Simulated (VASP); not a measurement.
# PbS (Cmcm) in VASP: single point with HSE06

Aim: the single point of PbS with HSE06.

Everything below comes from runs of VASP 6.6.1. Logs are shortened: lines on timing, memory, paths and dates and some standing lists are left out, and cuts for length are marked.

## 1. The cell of the first run

Symmetry: Cmcm, No. 63, orthorhombic system. The conventional cell has a = 3.974 Å, b = 11.302 Å, c = 4.260 Å, α = 90.00°, β = 90.00°, γ = 90.00°. Pb (site symmetry m2m) has 7 S at 2.68 to 3.58 Å and 2 Pb at 3.51 Å within 3.6 Å. S (site symmetry m2m) has 7 Pb at 2.68 to 3.58 Å within 3.6 Å.

## 2. Single point, HSE06 (biaxial xy strain -3.7%)

The input, POSCAR:

```
PbS
1.0
    1.9869769710     -5.6509386248      0.0000000000
    1.9869769710      5.6509386248      0.0000000000
    0.0000000000      0.0000000000      4.2604423679
Pb S
2 2
Direct
    0.8768390596      0.1231609404      0.7500000000
    0.1231609404      0.8768390596      0.2500000000
    0.6401209567      0.3598790433      0.7500000000
    0.3598790433      0.6401209567      0.2500000000
```

The input, INCAR.step1:

```
PREC = Accurate
ENCUT = 520
EDIFF = 1E-5
ISMEAR = 0
SIGMA = 0.01
LREAL = F
LASPH = T
NELM = 100
ALGO = Normal
ISIF = 2
LWAVE = T
LCHARG = F
NBANDS = 28
GGA = PE
KPAR = 2
```

The input, INCAR.step2:

```
PREC = Accurate
ENCUT = 520
EDIFF = 1E-6
ISMEAR = 0
SIGMA = 0.01
LREAL = F
LASPH = T
NELM = 100
ALGO = Normal
ISIF = 2
LWAVE = F
LCHARG = F
GGA = PE
LHFCALC = T
HFSCREEN = 0.2079
PRECFOCK = Normal
NBANDS = 28
ISTART = 1
KPAR = 2
```

The input, KPOINTS:

```
regular mesh
0
Gamma
  4 4 4
```

Potentials or basis: VASP PAW PBE potentials, release 64 (Pb_d, S).

Launch:

```sh
$ cat potpaw_PBE.64/Pb_d/POTCAR potpaw_PBE.64/S/POTCAR > POTCAR
$ cp INCAR.step1 INCAR
$ mpirun -np 2 vasp_std > vasp.out
$ cp INCAR.step2 INCAR
$ mpirun -np 2 vasp_std > vasp.out
```

OUTCAR:

```text
PREC = Accurate
   ENCUT = 520
   EDIFF = 1E-6
   ISMEAR = 0
   LREAL = F
   LASPH = T
   NELM = 100
   ISIF = 2
   GGA = PE
   LHFCALC = T
   HFSCREEN = 0.2079
   PRECFOCK = Normal
   ISTART = 1

 ion  position               nearest neighbor table
   1  0.877  0.123  0.750-   3 2.68   4 2.92   4 2.92   4 2.92   4 2.92   2 3.51   2 3.51   2 4.09
                             2 4.09   2 4.09   2 4.09
   2  0.123  0.877  0.250-   4 2.68   3 2.92   3 2.92   3 2.92   3 2.92   1 3.51   1 3.51   1 4.09
                             1 4.09   1 4.09   1 4.09
   3  0.640  0.360  0.750-   1 2.68   2 2.92   2 2.92   2 2.92   2 2.92
   4  0.360  0.640  0.250-   2 2.68   1 2.92   1 2.92   1 2.92   1 2.92

  LATTYP: Found a base centered orthorhombic cell.
 ALAT       =     3.9739539420
 B/A-ratio  =     2.8439879814
 C/A-ratio  =     1.0720915315

  Lattice vectors:

 A1 = (   1.9869769710,  -5.6509386248,   0.0000000000)
 A2 = (   1.9869769710,   5.6509386248,   0.0000000000)
 A3 = (   0.0000000000,   0.0000000000,   4.2604423679)

Analysis of symmetry for initial positions (statically):
=====================================================================
 Subroutine PRICEL returns:
 Original cell was already a primitive cell.

 Routine SETGRP: Setting up the symmetry group for a
 base centered orthorhombic supercell.

 Subroutine GETGRP returns: Found  8 space group operations
 (whereof  4 operations were pure point group operations)
 out of a pool of  8 trial point group operations.

The static configuration has the point symmetry C_2h.
 The point group associated with its full space group is D_2h.

Analysis of symmetry for dynamics (positions and initial velocities):
=====================================================================
 Subroutine PRICEL returns:
 Original cell was already a primitive cell.

 Routine SETGRP: Setting up the symmetry group for a
 base centered orthorhombic supercell.

 Subroutine GETGRP returns: Found  8 space group operations
 (whereof  4 operations were pure point group operations)
 out of a pool of  8 trial point group operations.

The dynamic configuration has the point symmetry C_2h.
 The point group associated with its full space group is D_2h.

 Subroutine INISYM returns: Found  8 space group operations
 (whereof  4 operations are pure point group operations),
 and found     1 'primitive' translations

----------------------------------------------------------------------------------------

                                     Primitive cell

  volume of cell :      95.6749

  direct lattice vectors                    reciprocal lattice vectors
     1.986976971 -5.650938625  0.000000000     0.251638548 -0.088480876  0.000000000
     1.986976971  5.650938625  0.000000000     0.251638548  0.088480876  0.000000000
     0.000000000  0.000000000  4.260442368     0.000000000  0.000000000  0.234717410

  length of vectors
     5.990090552  5.990090552  4.260442368     0.266741118  0.266741118  0.234717410

  position of ions in fractional coordinates (direct lattice)
     0.876839060  0.123160940  0.750000000
     0.123160940  0.876839060  0.250000000
     0.640120957  0.359879043  0.750000000
     0.359879043  0.640120957  0.250000000

  ion indices of the primitive-cell ions
   primitive index   ion index
                 1           1
                 2           2
                 3           3
                 4           4

----------------------------------------------------------------------------------------

 KPOINTS: regular mesh

Automatic generation of k-mesh.
 Grid dimensions read from file:
 generate k-points for:    4    4    4

 Generating k-lattice:

  Cartesian coordinates                     Fractional coordinates (reciprocal lattice)
     0.062909637 -0.022120219  0.000000000     0.250000000  0.000000000  0.000000000
     0.062909637  0.022120219  0.000000000     0.000000000  0.250000000  0.000000000
     0.000000000  0.000000000  0.058679353     0.000000000  0.000000000  0.250000000

  Length of vectors
     0.066685280  0.066685280  0.058679353

  Shift w.r.t. Gamma in fractional coordinates (k-lattice)
     0.000000000  0.000000000  0.000000000

 Subroutine IBZKPT returns following result:
 ===========================================

 Found     21 irreducible k-points:

 Following reciprocal coordinates:
            Coordinates               Weight
  0.000000  0.000000  0.000000      1.000000
  0.250000  0.000000  0.000000      4.000000
  0.500000  0.000000  0.000000      2.000000
  0.250000  0.250000  0.000000      2.000000
  0.500000  0.250000  0.000000      4.000000
 -0.250000  0.250000  0.000000      2.000000
[... 13 lines left out ...]
 -0.250000  0.250000  0.500000      2.000000
  0.500000  0.500000  0.500000      1.000000
   k-points           NKPTS =     21   k-points in BZ     NKDIM =     64   number of bands    NBANDS=     28
   number of dos      NEDOS =    301   number of ions     NIONS =      4
   total plane-waves  NPLWV =  73728
   dimension x,y,z NGX =    48 NGY =   48 NGZ =   32
   dimension x,y,z NGXF=    96 NGYF=   96 NGZF=   64
   ions per type =               2   2
   NGX,Y,Z   is equivalent  to a cutoff of  13.32, 13.32, 12.49 a.u.
   NGXF,Y,Z  is equivalent  to a cutoff of  26.64, 26.64, 24.97 a.u.
 SYSTEM =  unknown system
   PREC   = accura    normal or accurate (medium, high low for compatibility)
   ISTART =      1    job   : 0-new  1-cont  2-samecut
   ICHARG =      0    charge: 1-file 2-atom 10-const
   ISPIN  =      1    spin polarized calculation?
   LNONCOLLINEAR =      F non collinear calculations
   LSORBIT =      F    spin-orbit coupling
   LASPH  =      T    aspherical Exc in radial PAW
   ENCUT  =  520.0 eV  38.22 Ry    6.18 a.u.  11.14 11.14  7.92*2*pi/ulx,y,z
   NELM   =    100;   NELMIN=  2; NELMDL=  0     # of ELM steps
   EDIFF  = 0.1E-05   stopping-criterion for ELM
   LREAL  =      F    real-space projection
   EDIFFG = 0.1E-04   stopping-criterion for IOM
   NSW    =      0    number of steps for IOM
   IBRION =     -1    ionic relax: 0-MD 1-quasi-New 2-CG
   NFREE  =      0    steps in history (QN), initial steepest desc. (CG)
   ISIF   =      2    stress and relaxation
   ISYM   =      3    0-nonsym 1-usesym 2-fastsym
   POTIM  = 0.5000    time-step for ionic-motion
   TEBEG  =    0.0;   TEEND  =   0.0 temperature during run
   PSTRESS=    0.0 pullay stress
   NELECT =      40.0000    total number of electrons
   NUPDOWN=      -1.0000    fix difference up-down
   EMIN   =  10.00;   EMAX   =-10.00  energy-range for DOS
   EFERMI =   0.00;   METHOD = LEGACY
   ISMEAR =     0;   SIGMA  =   0.01  broadening in eV -4-tet -1-fermi 0-gaus
   EFERMI_NEDOS =   21; number of points for ismear=-14 and -15
   IALGO  =     38    algorithm
   IMIX   =      1    mixing-type and parameters
     AMIX     =   0.40;   BMIX     =  1.00
     AMIX_MAG =   1.60;   BMIX_MAG =  1.00
  volume/ion in A,a.u.               =      23.92       161.41
  Fermi-wavevector in a.u.,A,eV,Ry     =   1.224134  2.313277 20.388369  1.498503
  Thomas-Fermi vector in A             =   2.359219
   LORBIT       =      0    0 simple, 1 ext, 2 COOP (PROOUT), +10 PAW based schemes
   GGA     = PE    functional components
   LHFCALC =     T    Hartree Fock is set to
   PRECFOCK=normal    Normal, Fast or Accurate (Low or Medium for compatibility)
   ENCUT4O =  -1.0   cutoff for four orbital integrals eV
   NKREDX  =     1    reduce k-point grid by
   NKREDY  =     1    reduce k-point grid by
   NKREDZ  =     1    reduce k-point grid by
   AEXX    =    0.2500 exact exchange contribution
   HFSCREEN=    0.2079 screening length (either q_TF or 0.3 A-1)
   HFSCREENC=   0.2079 screening length for correlation (either q_TF or 0.3 A-1)
   ENCUTFOCK=  -1.0 apply spherical cutoff to Coloumb kernel
   IVDW    =     0    specifies the selected vdW correction
   LEPSILON=     F    determine dielectric tensor
   LRPA    =     F    only Hartree local field effects (RPA)
 non-spin polarized calculation
 Gauss-broadening in eV      SIGMA  =   0.01
  energy-cutoff  :      520.00
  volume of cell :       95.67
 maximum number of plane-waves:      2604
 NGX is ok and might be reduce to    48

 number of electron      40.0000006 magnetization

 Free energy of the ion-electron system (eV)
  ---------------------------------------------------
  ext. energy  EPLUGINS =         0.00000000
  ---------------------------------------------------
  free energy    TOTEN  =       -20.58606518 eV

  energy without entropy =      -20.58606518  energy(sigma->0) =      -20.58606518

 E-fermi :   5.9230     XC(G=0):  -8.4099

 val. band max:        5.8561628203   @ k =   0.0000   0.0000   0.5000
 cond. band min:       7.4620230942   @ k =   0.5000   0.5000   0.0000
 fundamental gap:      1.6058602739
 Fermi energy:         5.9229541125

 k-point     1 :       0.0000    0.0000    0.0000
  band No.  band energies     occupation
      1     -12.4464      2.00000
      2     -12.3012      2.00000
      3     -12.2974      2.00000
      4     -12.2520      2.00000
      5     -12.2153      2.00000
      6     -12.2087      2.00000
[... 20 lines left out ...]
     27      13.1769      0.00000
     28      13.6889      0.00000

 k-point     2 :       0.2500    0.0000    0.0000
  band No.  band energies     occupation
      1     -12.3916      2.00000
      2     -12.2904      2.00000
      3     -12.2754      2.00000
      4     -12.2491      2.00000
      5     -12.2253      2.00000
      6     -12.2214      2.00000
[... 20 lines left out ...]
     27      14.0063      0.00000
     28      14.1033      0.00000

 k-point     3 :       0.5000    0.0000    0.0000
  band No.  band energies     occupation
      1     -12.3153      2.00000
      2     -12.2867      2.00000
      3     -12.2857      2.00000
      4     -12.2821      2.00000
      5     -12.2381      2.00000
      6     -12.2335      2.00000
[... 523 lines left out ...]
      3     -12.2577      2.00000
      4     -12.2577      2.00000
      5     -12.2115      2.00000
      6     -12.2115      2.00000
[... 20 lines left out ...]
     27      16.3146      0.00000
     28      16.3174      0.00000

 k-point    21 :       0.5000    0.5000    0.5000
  band No.  band energies     occupation
      1     -12.3416      2.00000
      2     -12.3416      2.00000
      3     -12.2449      2.00000
      4     -12.2449      2.00000
      5     -12.2093      2.00000
      6     -12.2093      2.00000
[... 20 lines left out ...]
     27      15.4270      0.00000
     28      15.4270      0.00000

------------------------ aborting loop because EDIFF is reached ----------------------------------------

  FORCE on cell =-STRESS in cart. coord.  units (eV):
  Direction    XX          YY          ZZ          XY          YZ          ZX
  --------------------------------------------------------------------------------------
  -------------------------------------------------------------------------------------
  Total        3.0451943      2.1357322      2.2280293      0.0000000     -0.0000000      0.0000000
  in kB       50.9949855     35.7650845     37.3106966      0.0000000     -0.0000000      0.0000000
  external PRESSURE =      41.3569222 kB  Pullay stress =       0.0000000 kB

 VOLUME and BASIS-vectors are now :
 -----------------------------------------------------------------------------
  energy-cutoff  :      520.00
  volume of cell :       95.67
      direct lattice vectors                 reciprocal lattice vectors
     1.986976971 -5.650938625  0.000000000     0.251638548 -0.088480876  0.000000000
     1.986976971  5.650938625  0.000000000     0.251638548  0.088480876  0.000000000
     0.000000000  0.000000000  4.260442368     0.000000000  0.000000000  0.234717410

 POSITION                                       TOTAL-FORCE (eV/Angst)
 -----------------------------------------------------------------------------------
      1.98698     -4.25899      3.19533         0.000000      0.096648      0.000000
      1.98698      4.25899      1.06511         0.000000     -0.096648      0.000000
      1.98698     -1.58363      3.19533         0.000000     -0.073907     -0.000000
      1.98698      1.58363      1.06511         0.000000      0.073907     -0.000000
 -----------------------------------------------------------------------------------
    total drift:                                0.000001      0.000001     -0.000000

  FREE ENERGIE OF THE ION-ELECTRON SYSTEM (eV)
  ---------------------------------------------------
  free  energy   TOTEN  =       -20.5860651801 eV

  energy  without entropy=      -20.5860651801  energy(sigma->0) =      -20.58606518
```

Wall time 71 min (2 MPI ranks of Intel Xeon Platinum 8488C (Sapphire Rapids), shared host); peak memory 0.41 GiB.

What came out:

```yaml
Free_energy: -20.5861 eV
Pressure: 4.1 GPa
Largest_force: 0.097 eV/Å
Band_gap_on_the_k_mesh: 1.61 eV (least direct gap 2.35 eV)
```

Forces on the atoms (eV/Å):
```
Pb   0.000  0.097  0.000
Pb   0.000 -0.097  0.000
S    0.000 -0.074  0.000
S    0.000  0.074  0.000
```

Stress tensor (GPa, compression positive):
```
5.10 0.00 0.00
0.00 3.58 0.00
0.00 0.00 3.73
```

Caveat: the cell differs from its parent crystal (biaxial xy strain -3.7%); the cell stands under pressure; the PAW data sets were made with another functional, which shifts forces and pressure a little; spin-orbit coupling is left out, which moves the levels of the heavy elements. A k mesh can miss the band edges.
